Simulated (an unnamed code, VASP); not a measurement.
## GaN in VASP and in the unnamed code

```xyz
16
Lattice="6.3600 0.0000 0.0000 -3.1800 5.5079 0.0000 0.0000 0.0000 5.1660" Properties=species:S:1:pos:R:3 pbc="T T T"
Ga    0.0000    1.8360    0.0000
Ga    1.5900    0.9180    2.5830
Ga   -1.5900    4.5899    0.0000
Ga    0.0000    3.6719    2.5830
Ga    3.1800    1.8360    0.0000
Ga    4.7700    0.9180    2.5830
Ga    1.5900    4.5899    0.0000
Ga    3.1800    3.6719    2.5830
N     0.0000    1.8360    1.9373
N     1.5900    0.9180    4.5203
N    -1.5900    4.5899    1.9373
N     0.0000    3.6719    4.5203
N     3.1800    1.8360    1.9373
N     4.7700    0.9180    4.5203
N     1.5900    4.5899    1.9373
N     3.1800    3.6719    4.5203
```

Alike in both runs: task single point; functional PBE; k mesh 3 × 3 × 2; occupations fermi-dirac, width 0.02 eV; no spin polarisation.

```csv
,VASP,unnamed code
version,VASP 6.6.1,unnamed code
potentials or method,"VASP PAW PBE potentials, release 64 (Ga_d, N), cutoff 600 eV","plane waves, PAW"
valence electrons in the cell,144,144
```

|  | VASP | unnamed code | unnamed code less VASP |
| --- | --- | --- | --- |
| gap on the k mesh at the Fermi level (eV) | 1.97 | 1.96 | -0.008 |

The functional is the same, so the differences come from potentials, cutoffs and numerics.

The k mesh is coarse, so the values compare programs but aren't converged.

How long it took:

|  | VASP | unnamed code |
| --- | --- | --- |
| wall time | not given | 4.5 s |
| run on | 1 core | 1 thread |
| processor | Intel Xeon 8259CL | Intel Xeon Platinum 8259CL (Skylake/Cascade Lake) |
| launch command | `mpirun -np 1 vasp_std > vasp.out` | not recorded |

Each run was timed once on a host shared with other jobs, which can slow it. A run may also have computed things that aren't shown. The unnamed code was a development build.
